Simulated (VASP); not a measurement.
Crystal: Si3N4.

```
Si N
1.0
    -3.24519    3.24519    3.24519
     3.24519   -3.24519    3.24519
     3.24519    3.24519   -3.24519
Si N
6 8
Direct
  0.37500 0.25000 0.62500
  0.62500 0.37500 0.25000
  0.87500 0.12500 0.75000
  0.25000 0.62500 0.37500
  0.75000 0.87500 0.12500
  0.12500 0.75000 0.87500
  0.50000 0.00000 0.06271
  0.56271 0.50000 0.00000
  0.93729 0.93729 0.93729
  0.00000 0.56271 0.50000
  0.43729 0.43729 0.43729
  0.00000 0.06271 0.50000
  0.50000 0.00000 0.56271
  0.06271 0.50000 0.00000
```

- Program: VASP 6.6.1
- Task: relaxation of cell and atoms
- Functional: r2SCAN
- Potentials or basis: VASP PAW PBE potentials, release 64 (Si, N)
- Cutoff: 600 eV
- k mesh: 6 × 6 × 6
- Occupations: fermi-dirac, width 0.02 eV
- Spin: no spin polarisation

At the start: pressure -6.0 GPa; volume 9.76 Å³/atom.

Problem. Where does the relaxation end?

Solution. Over 8 steps the energy falls by 4.1 meV/atom and the volume is 9.55 Å³/atom (-2.2 %); space group I-43d (No. 220, to 0.1 Å) before and after.

The path:
```csv
step,energy change (eV),largest force (eV/Å),pressure (GPa),volume (Å³)
1,0.0000,0.0496,-6.02,136.70
2,0.0650,0.1038,9.59,129.58
3,-0.0569,0.0103,-0.08,133.76
4,-0.0569,0.0114,0.05,133.70
5,-0.0569,0.0083,-0.06,133.75
6,-0.0569,0.0035,-0.10,133.77
7,-0.0569,0.0066,-0.08,133.76
8,-0.0570,0.0044,-0.04,133.73
```

Final structure:
```yaml
crystal:
  lattice:
    - [-3.22152, 3.22152, 3.22152]
    - [3.22152, -3.22152, 3.22152]
    - [3.22152, 3.22152, -3.22152]
  atoms:
    - { symbol: Si, position: [0.37500, 0.25000, 0.62500] }
    - { symbol: Si, position: [0.62500, 0.37500, 0.25000] }
    - { symbol: Si, position: [0.87500, 0.12500, 0.75000] }
    - { symbol: Si, position: [0.25000, 0.62500, 0.37500] }
    - { symbol: Si, position: [0.75000, 0.87500, 0.12500] }
    - { symbol: Si, position: [0.12500, 0.75000, 0.87500] }
    - { symbol: N, position: [0.50000, 0.00000, 0.06271] }
    - { symbol: N, position: [0.56271, 0.50000, 0.00000] }
    - { symbol: N, position: [0.93729, 0.93729, 0.93729] }
    - { symbol: N, position: [0.00000, 0.56271, 0.50000] }
    - { symbol: N, position: [0.43729, 0.43729, 0.43729] }
    - { symbol: N, position: [0.00000, 0.06271, 0.50000] }
    - { symbol: N, position: [0.50000, 0.00000, 0.56271] }
    - { symbol: N, position: [0.06271, 0.50000, 0.00000] }
```

Caveat: the PAW data sets were made with another functional, which shifts forces and pressure a little.

Cost: the r2SCAN cell relaxation behind this (14 atoms in its input) took 53 min (wall time) on one MPI rank of Intel Xeon Platinum 8175M (Skylake/Cascade Lake). Command: `mpirun -np 1 vasp_std > vasp.out`. The host was shared with other jobs.
